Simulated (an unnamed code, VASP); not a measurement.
**GeBi3: VASP beside the unnamed code**

The input INCAR:

```
SYSTEM = GeBi3
PREC     = Accurate       ! precision mode
ENCUT    = 520            ! plane-wave cutoff, eV
EDIFF    = 1E-7           ! SCF threshold, eV
ISMEAR   = 0              ! smearing method
SIGMA    = 0.1            ! smearing width, eV
LREAL    = .False.        ! projectors in reciprocal space
LASPH    = .True.         ! aspherical terms in the spheres
NELM     = 80             ! most SCF steps
ALGO     = Normal         ! electronic algorithm
ISIF     = 2              ! what is computed and relaxed
LWAVE    = .False.        ! write WAVECAR
LCHARG   = .True.         ! write CHGCAR
GGA      = RP             ! functional
LELF     = .True.         ! ELF
LVHAR    = .True.       
NBANDS   = 38             ! bands
```

KPOINTS

```
regular mesh
0
Gamma
  6 6 6
  0 0 0
```

File POSCAR:

```
GeBi3
1.0
    0.0000000000      3.8668210000      3.8668210000
    3.8668210000      0.0000000000      3.8668210000
    3.8668210000      3.8668210000      0.0000000000
Bi Ge
3 1
Direct
    0.5000000000      0.5000000000      0.5000000000
    0.7500000000      0.7500000000      0.7500000000
    0.2500000000      0.2500000000      0.2500000000
    0.0000000000      0.0000000000      0.0000000000
```

The input input.yaml:

```yaml
crystal:
  lattice:
    - [0.0, 3.866821, 3.866821]
    - [3.866821, 0.0, 3.866821]
    - [3.866821, 3.866821, 0.0]
  atoms:
    - { symbol: Bi, position: [0.5, 0.5, 0.5] }
    - { symbol: Bi, position: [0.75, 0.75, 0.75] }
    - { symbol: Bi, position: [0.25, 0.25, 0.25] }
    - { symbol: Ge, position: [0.0, 0.0, 0.0] }
kpoints:
  mp_grid: { grid: [6, 6, 6] }
scf:
  occupations: { method: gaussian, width: 0.1 }
hamiltonian:
  xc: rpbe
  pseudopotentials: { kind: all_electron, lapw: { basis_error: 0.002 } }
output:
  forces: true
  stress: true
  eigenvalues: true
```

Alike in both runs: task single point; functional RPBE; k mesh 6 × 6 × 6; occupations gaussian, width 0.1 eV; no spin polarisation.

```csv
,VASP,unnamed code
version,VASP 6.6.1,unnamed code
potentials or method,"VASP PAW PBE potentials, release 64 (Bi_d, Ge_d), cutoff 520 eV","all-electron LAPW, scalar-relativistic"
```

```csv
,VASP,unnamed code,unnamed code less VASP
gap on the k mesh at the Fermi level (eV),none,none,-
pressure (GPa),2.4,2.5,+0.08
```

VASP's potentials were made for PBE, not for RPBE. A gap of «none» marks a metal or a gap that the smearing closes. The unnamed code ran all-electron here, and VASP with PAW potentials.

Neither program's run includes spin-orbit coupling.

Run times:

|  | VASP | unnamed code |
| --- | --- | --- |
| wall time | not given | 12 s |
| run on | 1 core | 2 threads |
| processor | Intel Xeon Platinum 8559C (Emerald Rapids) | Arm Neoverse V2 |
| launch command | `mpirun -np 1 vasp_std > vasp.out` | `dft run input.yaml --threads 2 --pin off --max-ram 6144MiB --backend cpu --events-out ev --progress --plain --runs-dir out` |

Each run was timed once on a host shared with other jobs, which can slow it. A run may also have computed things that aren't shown. The unnamed code was a development build.
